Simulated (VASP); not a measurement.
AgSb2:

```
Ag Sb
1.0
     4.48684    0.00000    0.00000
     0.00000    4.48684    0.00000
     0.00000    0.00000    3.80036
Ag Sb
1 2
Direct
  0.00000 0.00000 0.50000
  0.00000 0.50000 0.00000
  0.50000 0.00000 0.00000
```

| Item | Value |
| --- | --- |
| Program | VASP 6.6.1 |
| Task | relaxation of cell and atoms |
| Functional | PBE |
| Potentials or basis | VASP PAW PBE potentials, release 64 (Ag, Sb) |
| Cutoff | 500 eV |
| k mesh | 4 × 4 × 4 |
| Occupations | gaussian, width 0.1 eV |
| Spin | no spin polarisation |

At the start: pressure 4.4 GPa; volume 25.50 Å³/atom.

Question: Where does the relaxation end?

Answer: Over 5 steps the energy falls by 26.9 meV/atom and the volume is 27.18 Å³/atom (+6.6 %); space group P4/mmm (No. 123, to 0.1 Å) before and after.

The path:
```tsv
step	energy change (eV)	largest force (eV/Å)	pressure (GPa)	volume (Å³)
1	0.0000	0.0000	4.39	76.51
2	-0.0570	0.0000	-1.98	84.49
3	-0.0727	0.0000	-0.22	81.77
4	-0.0791	0.0000	-0.07	81.64
5	-0.0806	0.0000	0.06	81.55
```

Final structure:
```
CELL_PARAMETERS angstrom
4.52611 0.00000 0.00000
0.00000 4.52611 0.00000
0.00000 0.00000 3.98074
ATOMIC_POSITIONS crystal
Ag 0.00000 0.00000 0.50000
Sb 0.00000 0.50000 0.00000
Sb 0.50000 0.00000 0.00000
```

Caveat: the k points lie up to 0.39 Å⁻¹ apart in the final cell, too coarse for converged energies and pressures of a metal; an odd number of electrons without spin polarisation forces a metal; a magnetic or distorted state may lie lower.

Run time: the PBE cell relaxation behind this (3 atoms in its input) took 1.8 min of wall time on one MPI rank of Intel Xeon (Emerald Rapids). The command was `mpirun -np 1 vasp_std > vasp.out`. The host was shared with other jobs.
